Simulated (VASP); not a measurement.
Wanted: the native input for a VASP 6.6.1 run.

| Property | Result |
| --- | --- |
| Task | single point |
| Functional | PBE |
| Potentials or basis | VASP PAW PBE potentials, release 64 (Zn, Tl_d) |
| Cutoff | 500 eV |
| k mesh | 5 × 5 × 5 |
| Occupations | gaussian, width 0.2 eV |
| Spin | no spin polarisation |
| Dipole correction | no |
| Further INCAR settings | ALGO = Normal; EDIFF = 1e-06; NBANDS = 26 |

The structure of Tl2Zn lies in POSCAR:

```
Tl2Zn
1.0
   -2.7435466957      2.7435466957      3.2137044167
    2.7435466957     -2.7435466957      3.2137044167
    2.7435466957      2.7435466957     -3.2137044167
Zn Tl
1 2
Direct
    0.5000000000      0.5000000000      0.0000000000
    0.5000000000      0.0000000000      0.5000000000
    0.0000000000      0.5000000000      0.5000000000
```

The cell was generated, and may not be a known phase.

The input as run:

INCAR

```
  PREC = Accurate
  ENCUT = 500
  EDIFF = 1E-6
  ISMEAR = 0
  SIGMA = 0.2
  LREAL = F
  LASPH = T
  NELM = 120
  ALGO = Normal
  ISIF = 2
  LWAVE = F
  LCHARG = F
  GGA = PE
  NBANDS = 26
  GGA_COMPAT = F
```

KPOINTS

```
Automatic mesh
0
Gamma
  5 5 5
```

Potentials or basis: VASP PAW PBE potentials, release 64 (Zn, Tl_d).

Command:

```bash
$ cat potpaw_PBE.64/Zn/POTCAR potpaw_PBE.64/Tl_d/POTCAR > POTCAR
$ mpirun -np 1 vasp_std > vasp.out
```

It gave:

```
Pressure               : 0.2 GPa
Band gap on the k mesh : zero (bands 19 and 20 overlap by 2.35 eV)
```

Caveat: spin-orbit coupling is left out, which moves the levels of the heavy elements.

Wall time 32 s on 1 thread of Intel(R) Xeon(R) Platinum 8375C CPU @ 2.90GHz (Ice Lake), with other jobs on the host, peak memory 0.25 GiB.
